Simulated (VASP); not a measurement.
# WC (P-6m2) in VASP: single point with PBE

Aim: the single point of WC with PBE.

All numbers are computed with VASP 6.6.1; they aren't measurements. Logs are shortened: lines on timing, memory, paths and dates and some standing lists are left out, and cuts for length are marked.

### 1 The cell of the first run

The structure is hexagonal, space group P-6m2 (No. 187). Conventional cell: a = 2.907 Å, b = 2.907 Å, c = 2.837 Å, α = 90.00°, β = 90.00°, γ = 120.00°. Within 3.0 Å of W (site symmetry -6m2) lie 6 C at 2.20 Å and 8 W at 2.84 to 2.91 Å. C (site symmetry -6m2) has 6 W at 2.20 Å and 8 C at 2.84 to 2.91 Å within 3.0 Å.

### 2 Single point, PBE, collinear spin, zero start

The input, INCAR:

```
SYSTEM = WC
ALGO = Normal
EDIFF = 1E-6
ENCUT = 600
GGA = PE
GGA_COMPAT = .FALSE.
ISIF = 2
ISMEAR = 1
ISPIN = 2
LASPH = .TRUE.
LCHARG = .TRUE.
LELF = .TRUE.
LMAXMIX = 4
LORBIT = 11
LREAL = .FALSE.
LVHAR = .TRUE.
LWAVE = .FALSE.
MAGMOM = 0 0
NBANDS = 20
NELM = 200
PREC = Accurate
SIGMA = 0.1
```

The input, KPOINTS:

```
k-points
0
G
  9 9 8
  0 0 0
```

The input, POSCAR:

```
WC
1.0
    2.9065000000      0.0000000000      0.0000000000
   -1.4532500000      2.5171030000      0.0000000000
    0.0000000000      0.0000000000      2.8366000000
W C
1 1
Direct
    0.0000000000      0.0000000000      0.0000000000
    0.6666666667      0.3333333333      0.5000000000
```

Potentials or basis: VASP PAW PBE potentials, release 64 (W_sv, C).

Started as:

```console
cat potpaw_PBE.64/W_sv/POTCAR potpaw_PBE.64/C/POTCAR > POTCAR
mpirun -np 1 vasp_std > vasp.out
```

OUTCAR:

```text
SYSTEM = WC
   EDIFF = 1E-6
   ENCUT = 600
   GGA = PE
   ISIF = 2
   ISMEAR = 1
   ISPIN = 2
   LASPH = .TRUE.
   LORBIT = 11
   LREAL = .FALSE.
   NELM = 200
   PREC = Accurate

 ion  position               nearest neighbor table
   1  0.000  0.000  0.000-   2 2.20   2 2.20   2 2.20   2 2.20   2 2.20   2 2.20
   2  0.667  0.333  0.500-   1 2.20   1 2.20   1 2.20   1 2.20   1 2.20   1 2.20

  LATTYP: Found a hexagonal cell.
 ALAT       =     2.9065000000
 C/A-ratio  =     0.9759504559

  Lattice vectors:

 A1 = (   2.9065000000,   0.0000000000,   0.0000000000)
 A2 = (  -1.4532500000,   2.5171030000,   0.0000000000)
 A3 = (   0.0000000000,   0.0000000000,   2.8366000000)

Analysis of symmetry for initial positions (statically):
=====================================================================
 Subroutine PRICEL returns:
 Original cell was already a primitive cell.

 Routine SETGRP: Setting up the symmetry group for a
 hexagonal supercell.

 Subroutine GETGRP returns: Found 12 space group operations
 (whereof 12 operations were pure point group operations)
 out of a pool of 24 trial point group operations.

The static configuration has the point symmetry D_3h.

Analysis of symmetry for dynamics (positions and initial velocities):
=====================================================================
 Subroutine PRICEL returns:
 Original cell was already a primitive cell.

 Routine SETGRP: Setting up the symmetry group for a
 hexagonal supercell.

 Subroutine GETGRP returns: Found 12 space group operations
 (whereof 12 operations were pure point group operations)
 out of a pool of 24 trial point group operations.

The dynamic configuration has the point symmetry D_3h.

Analysis of structural, dynamic, and magnetic symmetry:
=====================================================================
 Subroutine PRICEL returns:
 Original cell was already a primitive cell.

 Routine SETGRP: Setting up the symmetry group for a
 hexagonal supercell.

 Subroutine GETGRP returns: Found 12 space group operations
 (whereof 12 operations were pure point group operations)
 out of a pool of 24 trial point group operations.

The overall configuration has the point symmetry D_3h.

 Subroutine INISYM returns: Found 12 space group operations
 (whereof 12 operations are pure point group operations),
 and found     1 'primitive' translations

----------------------------------------------------------------------------------------

                                     Primitive cell

  volume of cell :      20.7525

  direct lattice vectors                    reciprocal lattice vectors
     2.906500000  0.000000000  0.000000000     0.344056425  0.198641057  0.000000000
    -1.453250000  2.517103000  0.000000000     0.000000000  0.397282114  0.000000000
     0.000000000  0.000000000  2.836600000     0.000000000  0.000000000  0.352534725

  length of vectors
     2.906500000  2.906500142  2.836600000     0.397282133  0.397282114  0.352534725

  position of ions in fractional coordinates (direct lattice)
     0.000000000  0.000000000  0.000000000
     0.666666667  0.333333333  0.500000000

  ion indices of the primitive-cell ions
   primitive index   ion index
                 1           1
                 2           2

----------------------------------------------------------------------------------------

 KPOINTS: k-points

Automatic generation of k-mesh.
 Grid dimensions read from file:
 generate k-points for:    9    9    8

 Generating k-lattice:

  Cartesian coordinates                     Fractional coordinates (reciprocal lattice)
     0.038228492  0.022071229  0.000000000     0.111111111  0.000000000  0.000000000
     0.000000000  0.044142457  0.000000000     0.000000000  0.111111111  0.000000000
     0.000000000  0.000000000  0.044066841     0.000000000  0.000000000  0.125000000

  Length of vectors
     0.044142459  0.044142457  0.044066841

  Shift w.r.t. Gamma in fractional coordinates (k-lattice)
     0.000000000  0.000000000  0.000000000

 Subroutine IBZKPT returns following result:
 ===========================================

 Found     60 irreducible k-points:

 Following reciprocal coordinates:
            Coordinates               Weight
  0.000000  0.000000  0.000000      1.000000
  0.111111 -0.000000  0.000000      6.000000
  0.222222  0.000000  0.000000      6.000000
  0.333333  0.000000  0.000000      6.000000
  0.444444  0.000000  0.000000      6.000000
  0.111111  0.111111  0.000000      6.000000
[... 16 lines left out ...]
  0.333333  0.222222  0.125000     24.000000
  0.333333  0.333333  0.125000      4.000000
 [... further k-points ...]
   k-points           NKPTS =     60   k-points in BZ     NKDIM =     60   number of bands    NBANDS=     20
   number of dos      NEDOS =    301   number of ions     NIONS =      2
   total plane-waves  NPLWV =  13824
   dimension x,y,z NGX =    24 NGY =   24 NGZ =   24
   dimension x,y,z NGXF=    48 NGYF=   48 NGZF=   48
   ions per type =               1   1
   NGX,Y,Z   is equivalent  to a cutoff of  13.73, 13.73, 14.07 a.u.
   NGXF,Y,Z  is equivalent  to a cutoff of  27.46, 27.46, 28.13 a.u.
 SYSTEM =  WC
   PREC   = accura    normal or accurate (medium, high low for compatibility)
   ISTART =      0    job   : 0-new  1-cont  2-samecut
   ICHARG =      2    charge: 1-file 2-atom 10-const
   ISPIN  =      2    spin polarized calculation?
   LNONCOLLINEAR =      F non collinear calculations
   LSORBIT =      F    spin-orbit coupling
   LASPH  =      T    aspherical Exc in radial PAW
   ENCUT  =  600.0 eV  44.10 Ry    6.64 a.u.   5.81  5.81  5.67*2*pi/ulx,y,z
   NELM   =    200;   NELMIN=  2; NELMDL= -5     # of ELM steps
   EDIFF  = 0.1E-05   stopping-criterion for ELM
   LREAL  =      F    real-space projection
   EDIFFG = 0.1E-04   stopping-criterion for IOM
   NSW    =      0    number of steps for IOM
   IBRION =     -1    ionic relax: 0-MD 1-quasi-New 2-CG
   NFREE  =      0    steps in history (QN), initial steepest desc. (CG)
   ISIF   =      2    stress and relaxation
   ISYM   =      2    0-nonsym 1-usesym 2-fastsym
   POTIM  = 0.5000    time-step for ionic-motion
   TEBEG  =    0.0;   TEEND  =   0.0 temperature during run
   PSTRESS=    0.0 pullay stress
   NELECT =      18.0000    total number of electrons
   NUPDOWN=      -1.0000    fix difference up-down
   EMIN   =  10.00;   EMAX   =-10.00  energy-range for DOS
   EFERMI =   0.00;   METHOD = LEGACY
   ISMEAR =     1;   SIGMA  =   0.10  broadening in eV -4-tet -1-fermi 0-gaus
   EFERMI_NEDOS =   21; number of points for ismear=-14 and -15
   IALGO  =     38    algorithm
   IMIX   =      4    mixing-type and parameters
     AMIX     =   0.40;   BMIX     =  1.00
     AMIX_MAG =   1.60;   BMIX_MAG =  1.00
  volume/ion in A,a.u.               =      10.38        70.02
  Fermi-wavevector in a.u.,A,eV,Ry     =   1.561262  2.950358 33.164743  2.437540
  Thomas-Fermi vector in A             =   2.664353
   LORBIT       =     11    0 simple, 1 ext, 2 COOP (PROOUT), +10 PAW based schemes
   GGA     = PE    functional components
   LHFCALC =     F    Hartree Fock is set to
   AEXX    =    0.0000 exact exchange contribution
   IVDW    =     0    specifies the selected vdW correction
   LEPSILON=     F    determine dielectric tensor
   LRPA    =     F    only Hartree local field effects (RPA)
 spin polarized calculation
 Methfessel and Paxton  Order N= 1 SIGMA  =   0.10
  energy-cutoff  :      600.00
  volume of cell :       20.75
 maximum number of plane-waves:       704
 NGX is ok and might be reduce to    24

 number of electron      18.0000000 magnetization       0.0000170

 number of electron      18.0000000 magnetization      -0.0000064

 Free energy of the ion-electron system (eV)
  ---------------------------------------------------
  ext. energy  EPLUGINS =         0.00000000
  ---------------------------------------------------
  free energy    TOTEN  =       -22.44200948 eV

  energy without entropy =      -22.44169266  energy(sigma->0) =      -22.44190387

 E-fermi :  11.0632     XC(G=0): -13.8002

 val. band max:       10.9992212252   @ k =   0.1111  -0.0000   0.3750
 cond. band min:      11.0838369906   @ k =   0.4444   0.0000   0.5000
 fundamental gap:      0.0846157654
 Fermi energy:        11.0631825086

 spin component 1

 k-point     1 :       0.0000    0.0000    0.0000
  band No.  band energies     occupation
      1     -62.9117      1.00000
      2     -26.9042      1.00000
      3     -26.7871      1.00000
      4     -26.7871      1.00000
      5      -3.3799      1.00000
      6       6.7673      1.00000
[... 12 lines left out ...]
     19      34.4912      0.00000
     20      34.4912      0.00000

 k-point     2 :       0.1111   -0.0000    0.0000
  band No.  band energies     occupation
      1     -62.9049      1.00000
      2     -26.8913      1.00000
      3     -26.8872      1.00000
      4     -26.8097      1.00000
      5      -3.0602      1.00000
      6       6.7698      1.00000
[... 12 lines left out ...]
     19      35.0972      0.00000
     20      37.0652      0.00000
[... 465 lines left out ...]
      3     -27.1623      1.00000
      4     -26.8889      1.00000
      5       0.3755      1.00000
      6       4.6728      1.00000
[... 12 lines left out ...]
     19      34.8037      0.00000
     20      36.6204      0.00000

 k-point    24 :       0.3333    0.3333    0.1250
  band No.  band energies     occupation
      1     -62.8404      1.00000
      2     -27.3696      1.00000
      3     -27.3162      1.00000
      4     -26.8818      1.00000
      5       0.6466      1.00000
      6       5.0879      1.00000
[... 12 lines left out ...]
     19      34.2923      0.00000
     20      35.7588      0.00000

 [... further k-points ...]

 spin component 2

 k-point     1 :       0.0000    0.0000    0.0000
  band No.  band energies     occupation
      1     -62.9117      1.00000
      2     -26.9042      1.00000
      3     -26.7871      1.00000
      4     -26.7871      1.00000
      5      -3.3800      1.00000
      6       6.7673      1.00000
[... 12 lines left out ...]
     19      34.4912      0.00000
     20      34.4912      0.00000

 k-point     2 :       0.1111   -0.0000    0.0000
  band No.  band energies     occupation
      1     -62.9050      1.00000
      2     -26.8913      1.00000
      3     -26.8872      1.00000
      4     -26.8097      1.00000
      5      -3.0603      1.00000
      6       6.7698      1.00000
[... 12 lines left out ...]
     19      35.0972      0.00000
     20      37.0652      0.00000
[... 465 lines left out ...]
      3     -27.1623      1.00000
      4     -26.8889      1.00000
      5       0.3754      1.00000
      6       4.6727      1.00000
[... 12 lines left out ...]
     19      34.8037      0.00000
     20      36.6204      0.00000

 k-point    24 :       0.3333    0.3333    0.1250
  band No.  band energies     occupation
      1     -62.8404      1.00000
      2     -27.3696      1.00000
      3     -27.3162      1.00000
      4     -26.8818      1.00000
      5       0.6466      1.00000
      6       5.0879      1.00000
[... 12 lines left out ...]
     19      34.2923      0.00000
     20      35.7588      0.00000

 [... further k-points ...]

------------------------ aborting loop because EDIFF is reached ----------------------------------------

  FORCE on cell =-STRESS in cart. coord.  units (eV):
  Direction    XX          YY          ZZ          XY          YZ          ZX
  --------------------------------------------------------------------------------------
  -------------------------------------------------------------------------------------
  Total        0.8679296      0.8679297      0.8273839      0.0000000      0.0000000      0.0000000
  in kB       67.0078448     67.0078535     63.8775446      0.0000000      0.0000000      0.0000000
  external PRESSURE =      65.9644143 kB  Pullay stress =       0.0000000 kB

 VOLUME and BASIS-vectors are now :
 -----------------------------------------------------------------------------
  energy-cutoff  :      600.00
  volume of cell :       20.75
      direct lattice vectors                 reciprocal lattice vectors
     2.906500000  0.000000000  0.000000000     0.344056425  0.198641057  0.000000000
    -1.453250000  2.517103000  0.000000000     0.000000000  0.397282114  0.000000000
     0.000000000  0.000000000  2.836600000     0.000000000  0.000000000  0.352534725

 POSITION                                       TOTAL-FORCE (eV/Angst)
 -----------------------------------------------------------------------------------
      0.00000      0.00000      0.00000        -0.000000     -0.000000      0.000000
      1.45325      0.83903      1.41830         0.000000      0.000000      0.000000
 -----------------------------------------------------------------------------------
    total drift:                                0.000000      0.000001      0.000000

  FREE ENERGIE OF THE ION-ELECTRON SYSTEM (eV)
  ---------------------------------------------------
  free  energy   TOTEN  =       -22.4420094775 eV

  energy  without entropy=      -22.4416926603  energy(sigma->0) =      -22.44190387

 total charge

# of ion       s       p       d       tot
------------------------------------------
    1        2.348   6.426   3.407  12.181
    2        0.854   1.574   0.000   2.427
--------------------------------------------------
tot          3.201   8.000   3.407  14.608

 magnetization (x)

# of ion       s       p       d       tot
------------------------------------------
    1        0.000   0.000   0.000   0.000
    2        0.000  -0.000   0.000   0.000
--------------------------------------------------
tot          0.000  -0.000   0.000   0.000
```

It took 29 s on 1 thread of Intel Xeon (Emerald Rapids), shared host; peak memory 0.18 GiB.

Results:

```
Free energy                                           : -22.4420 eV
Pressure                                              : 6.6 GPa
Band gap on the k mesh                                : zero (filled and empty bands overlap)
Net moment                                            : 0.00 μB per cell
Valence electrons inside the program's atomic spheres : W 12.18; C 2.43
```

Stress tensor (GPa, compression positive):
```
6.70 0.00 0.00
0.00 6.70 0.00
0.00 0.00 6.39
```

Caveat: the cell stands under pressure; spin-orbit coupling is left out, which moves the levels of the heavy elements.

The gap in the log of VASP goes by the Fermi energy; the results here count the filled bands.